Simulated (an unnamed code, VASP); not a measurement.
Ti in VASP and in the unnamed code

```
CELL_PARAMETERS angstrom
-1.58250 1.58250 -1.58250
-1.58250 -1.58250 1.58250
-0.26375 6.06626 6.59376
ATOMIC_POSITIONS crystal
Ti 0.00000 0.85417 0.87500
Ti 0.50000 0.47917 0.12500
Ti 0.00000 0.93750 0.37500
Ti 0.50000 0.39583 0.62500
```

Alike in both runs: task single point; functional LDA; k mesh 17 × 17 × 5; occupations gaussian, width 0.15 eV; no spin polarisation.

```csv
,VASP,unnamed code
version,VASP 6.6.1,unnamed code
potentials or method,"VASP PAW LDA potentials, release 64 (Ti_sv)","scalar-relativistic, plane waves, PAW"
plane-wave cutoff (eV),520,520
valence electrons in the cell,48,48
```

```csv
,VASP,unnamed code,unnamed code less VASP
gap on the k mesh at the Fermi level (eV),none,none,-
pressure (GPa),0.0,0.1,+0.18
"traceless stress, the component that is largest in VASP (GPa)",-0.62,-0.64,-0.014
rms of the force components (eV/Å),0.113,0.112,-0.0006
```

The unnamed code warns that its potentials were made for another functional, while VASP's fit it. LDA's correlation is that of Perdew and Zunger in VASP and of Perdew and Wang (1992) in the unnamed code. Atom by atom the forces differ by 0.001 eV/Å (rms over components). A gap of «none» marks a metal or a gap that the smearing closes.

Run times:

|  | VASP | unnamed code |
| --- | --- | --- |
| wall time | not given | 83 s |
| run on | 1 core | 2 threads |
| processor | virtual AMD Turin | Arm Neoverse N1 |
| launch command | `mpirun -np 1 vasp_std > vasp.out` | `dft run input.yaml --threads 2 --pin off --max-ram 4096MiB --backend cpu --events-out ev --progress --plain --runs-dir out` |

Each run was timed once on a shared host, so it is rough. A run may also have computed things that aren't shown. The unnamed code was a development build.
